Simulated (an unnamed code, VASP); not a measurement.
## Two plane-wave programs on SnSe2

```xyz
3
Lattice="3.8110 0.0000 0.0000 -1.9055 3.3004 0.0000 0.0000 0.0000 6.1370" Properties=species:S:1:pos:R:3 pbc="T T T"
Sn    0.0000    0.0000    0.0000
Se    0.0000    2.1003    1.5342
Se    1.9055    1.0001    4.6027
```

Change from the starting cell: all Se atoms moved -0.100 Å, as atom 2 along Cartesian [0 1 0].

Alike in both runs: task single point; functional r2SCAN; k mesh 12 × 12 × 6; occupations gaussian, width 0.05 eV; no spin polarisation.

|  | VASP | unnamed code |
| --- | --- | --- |
| version | VASP 6.6.1 | unnamed code |
| potentials or method | VASP PAW PBE potentials, release 64 (Sn_d, Se) | scalar-relativistic, plane waves, PAW |
| plane-wave cutoff (eV) | 520 | 500 |
| valence electrons in the cell | 26 | 46 |

|  | VASP | unnamed code | unnamed code less VASP |
| --- | --- | --- | --- |
| gap on the k mesh at the Fermi level (eV) | 1.00 | 1.00 | 0.000 |
| least direct gap on the mesh (eV) | 1.51 | 1.52 | +0.008 |
| pressure (GPa) | 3.6 | 3.6 | -0.07 |
| traceless stress, the component that is largest in VASP (GPa) | 0.95 | 0.96 | +0.010 |
| rms of the force components (eV/Å) | 0.363 | 0.357 | -0.0061 |

VASP's potentials were made for PBE, not for r2SCAN. Atom by atom the forces differ by 0.008 eV/Å (rms over components). The functional is the same, so the differences come from potentials, cutoffs and numerics. VASP's potentials hold 26 valence electrons a cell and the unnamed code's 46, so a difference there can come from the potentials and not from the codes.

Time and hardware:

- unnamed code: 71 s of wall time on 1 thread of an Intel Xeon at 2.7 GHz, started by `dft run input.yaml --threads 1 --pin off --max-ram 2560MiB --backend cpu --events-out ev --progress --plain --runs-dir out`.

Each run was timed once on a host shared with other jobs, which can slow it. A run may also have computed things that aren't shown. The unnamed code was a development build. These times show the scale of the cost.
